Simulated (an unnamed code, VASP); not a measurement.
**MnSi in VASP and in the unnamed code**

```
CELL_PARAMETERS angstrom
0.00000 2.38463 2.38463
2.38463 0.00000 2.38463
2.38463 2.38463 0.00000
ATOMIC_POSITIONS crystal
Mn 0.00000 0.00000 0.00000
Si 0.50000 0.50000 0.50000
```

Alike in both runs: task relaxation of cell and atoms; functional r2SCAN; k mesh 14 × 14 × 14; occupations fermi-dirac, width 0.05 eV; collinear spin.

|  | VASP | unnamed code |
| --- | --- | --- |
| version | VASP 6.6.1 | unnamed code |
| potentials or method | VASP PAW PBE potentials, release 64 (Mn_pv, Si) | PAW with the unnamed code's default frozen-core files, scalar-relativistic |
| plane-wave cutoff (eV) | 600 | 500 |
| valence electrons in the cell | 17 | 19 |

```tsv
	VASP	unnamed code	unnamed code less VASP
net moment per atom (μB)	1.50	1.50	-0.001
size of the moment on the site where the two differ most (μB)	3.23	3.13	-0.101
relaxed volume (Å³/atom)	15.02	15.01	-0.005
relaxed length of the cell vector where the two differ most in proportion (Å)	3.489	3.489	-0.0004
```

VASP's potentials were made for PBE, not for r2SCAN. Site moments also hang on the region over which each program counts them. VASP's potentials hold 17 valence electrons a cell and the unnamed code's 19, so a difference there can come from the potentials and not from the codes.

How long it took:

|  | VASP | unnamed code |
| --- | --- | --- |
| wall time | not given | 106 s |
| run on | 1 core | 2 threads |
| processor | Intel Xeon Platinum 8259CL (Skylake/Cascade Lake) | Arm Neoverse N1 |
| launch command | `mpirun -np 1 vasp_std > vasp.out` | `dft run input.yaml --threads 2 --pin off --max-ram 7168MiB --backend cpu --events-out ev --progress --plain --runs-dir out` |

Each run was timed once on a host shared with other jobs, which can slow it. The unnamed code's time covers its whole relaxation, of 7 steps. The unnamed code was a development build.
